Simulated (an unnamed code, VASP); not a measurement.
Two plane-wave programs on GeSb4Se

```
Ge Sb Se
1.0
     0.00000    4.25419    4.25419
     4.25419    0.00000    4.25419
     4.25419    4.25419    0.00000
Ge Sb Se
1 4 1
Direct
  0.00000 0.00000 0.00000
  0.87064 0.37645 0.37645
  0.37645 0.37645 0.37645
  0.37645 0.37645 0.87064
  0.37645 0.87064 0.37645
  0.75000 0.75000 0.75000
```

Change from the starting cell: species swapped into the SmCu4Ag type (F-43m, No. 216).

Alike in both runs: task single point; functional PBE; k mesh 4 × 4 × 4; occupations gaussian, width 0.1 eV; no spin polarisation.

|  | VASP | unnamed code |
| --- | --- | --- |
| version | VASP 6.6.1 | unnamed code |
| potentials or method | VASP PAW PBE potentials, release 64 (Ge_d, Sb, Se) | scalar-relativistic, plane waves, PAW |
| plane-wave cutoff (eV) | 520 | 420 |
| valence electrons in the cell | 40 | 90 |

The unnamed code gave:

| Item | Value |
| --- | --- |
| gap on the k mesh at the Fermi level (eV) | none |
| pressure (GPa) | 4.5 |
| rms of the force components (eV/Å) | 0.073 |

Question: Estimate VASP's values.

Answer: gap on the k mesh at the Fermi level (eV): none; pressure (GPa): 4.5; rms of the force components (eV/Å): 0.077.

Atom by atom the forces differ by 0.004 eV/Å (rms over components). A gap of «none» marks a metal or a gap that the smearing closes. The functional is the same, so the differences come from potentials, cutoffs and numerics. VASP's potentials hold 40 valence electrons a cell and the unnamed code's 90, so a difference there can come from the potentials and not from the codes.

Spin-orbit coupling is off throughout.

How long it took:

- unnamed code: 7.4 s of wall time on 1 thread of an Intel Xeon at 2.7 GHz, started by `dft run input.yaml --threads 1 --pin off --max-ram 2560MiB --backend cpu --events-out ev --progress --plain --runs-dir out`.

Each run was timed once on a host shared with other jobs, which can slow it. A time includes anything else that the run computed. The unnamed code was a development build. These times show the scale of the cost.
